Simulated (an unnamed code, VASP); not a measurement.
**One calculation of Zr2H3, two programs**

```
Zr H
1.0
     1.66003    0.95842   11.42319
    -1.66003    0.95842   11.42319
     0.00000   -1.91684   11.42319
Zr H
4 6
Direct
  0.36980 0.36980 0.36980
  0.54269 0.54269 0.54269
  0.12372 0.12372 0.12372
  0.96201 0.96201 0.96201
  0.43271 0.43271 0.43271
  0.89771 0.89771 0.89771
  0.80926 0.80926 0.80926
  0.18552 0.18552 0.18552
  0.06199 0.06199 0.06199
  0.60337 0.60337 0.60337
```

Alike in both runs: task single point; functional PBE; k mesh 6 × 6 × 6; occupations gaussian, width 0.1 eV; no spin polarisation.

|  | VASP | unnamed code |
| --- | --- | --- |
| version | VASP 6.6.1 | unnamed code |
| potentials or method | VASP PAW PBE potentials, release 64 (Zr_sv, H) | scalar-relativistic, plane waves, PAW |
| plane-wave cutoff (eV) | 520 | 420 |
| valence electrons in the cell | 54 | 54 |

The unnamed code gave:

```
gap on the k mesh at the Fermi level (eV)                     : none
pressure (GPa)                                                : 0.0
traceless stress, the component that is largest in VASP (GPa) : -0.05
rms of the force components (eV/Å)                            : 0.019
```

Q: Estimate VASP's values.

A: gap on the k mesh at the Fermi level (eV): none; pressure (GPa): 0.0; traceless stress, the component that is largest in VASP (GPa): -0.06; rms of the force components (eV/Å): 0.018.

Atom by atom the forces differ by 0.002 eV/Å (rms over components). A gap of «none» marks a metal or a gap that the smearing closes. The functional is the same, so the differences come from potentials, cutoffs and numerics.

The k mesh is coarse, so the values compare programs but aren't converged.

How long it took:

|  | VASP | unnamed code |
| --- | --- | --- |
| wall time | not given | 2.2 s |
| run on | 1 core | 4 threads |
| processor | Intel Xeon 8259CL | Arm Neoverse V2 |
| launch command | `mpirun -np 1 vasp_std > vasp.out` | `dft run input.yaml --threads 4 --pin off --max-ram 8192MiB --backend cpu --events-out ev --progress --plain --runs-dir out` |

Each time is that of a single run on a host shared with other jobs, which can slow it. A time includes anything else that the run computed. The unnamed code was a development build. These times show the scale of the cost.
